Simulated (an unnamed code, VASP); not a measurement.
## Two plane-wave programs on Te

The input INCAR:

```
  ALGO = Normal
  EDIFF = 1E-7
  EDIFFG = -0.04
  ENCUT = 600
  GGA = PS
  IBRION = 2
  ISIF = 3
  ISMEAR = 0
  LASPH = True
  LCHARG = False
  LREAL = False
  LWAVE = False
  NELM = 60
  NSW = 90
  PREC = Accurate
  SIGMA = 0.1
```

File KPOINTS:

```
k-points
0
Gamma
  4 4 4
```

File POSCAR:

```
Te
1.0
    2.0255215920     -6.4253706090      0.0000000000
    2.0255215920      6.4253706090      0.0000000000
    0.0000000000      0.0000000000      5.3605949081
Te
4
Direct
    0.0980000000      0.9020000000      0.9100000000
    0.5980000000      0.4020000000      0.5900000000
    0.9020000000      0.0980000000      0.0900000000
    0.4020000000      0.5980000000      0.4100000000
```

Input for the unnamed code:

```yaml
crystal:
  lattice:
    - [2.025521592, -6.425370609, 0.0]
    - [2.025521592, 6.425370609, 0.0]
    - [0.0, 0.0, 5.3605949081]
  atoms:
    - { symbol: Te, position: [0.098, 0.902, 0.91] }
    - { symbol: Te, position: [0.598, 0.402, 0.59] }
    - { symbol: Te, position: [0.902, 0.098, 0.09] }
    - { symbol: Te, position: [0.402, 0.598, 0.41] }
basis:
  ecutwfc: 420
kpoints:
  mp_grid: { grid: [4, 4, 4] }
hamiltonian:
  xc: pbesol
scf:
  occupations: { method: gaussian, width: 0.1 }
  lower_state_search: "off"
output:
  forces: true
  stress: true
  eigenvalues: true
relax:
  adjacent_minimum: "off"
  f_tol: 0.04
  max_steps: 70
  cell: { stress_tol: 0.4 }
```

Alike in both runs: task relaxation of cell and atoms; functional PBEsol; k mesh 4 × 4 × 4; occupations gaussian, width 0.1 eV; no spin polarisation.

```csv
,VASP,unnamed code
version,VASP 6.6.1,unnamed code
potentials or method,"VASP PAW PBE potentials, release 64 (Te)","scalar-relativistic, plane waves, PAW"
plane-wave cutoff (eV),600,420
valence electrons in the cell,24,64
```

```csv
,VASP,unnamed code,unnamed code less VASP
"gap on the k mesh at the Fermi level, each at its own relaxed structure (eV)",none,none,-
relaxed volume (Å³/atom),29.78,29.75,-0.025
relaxed length of the cell vector where the two differ most in proportion (Å),6.423,6.414,-0.0089
```

VASP's potentials were made for PBE, not for PBEsol. A gap of «none» marks a metal or a gap that the smearing closes. VASP's potentials hold 24 valence electrons a cell and the unnamed code's 64, so a difference there can come from the potentials and not from the codes.

The k mesh is coarse, so the values compare programs but aren't converged. Spin-orbit coupling is off throughout. Noted on VASP's run: too few bands were computed for a metal, which touches its energy and stress.
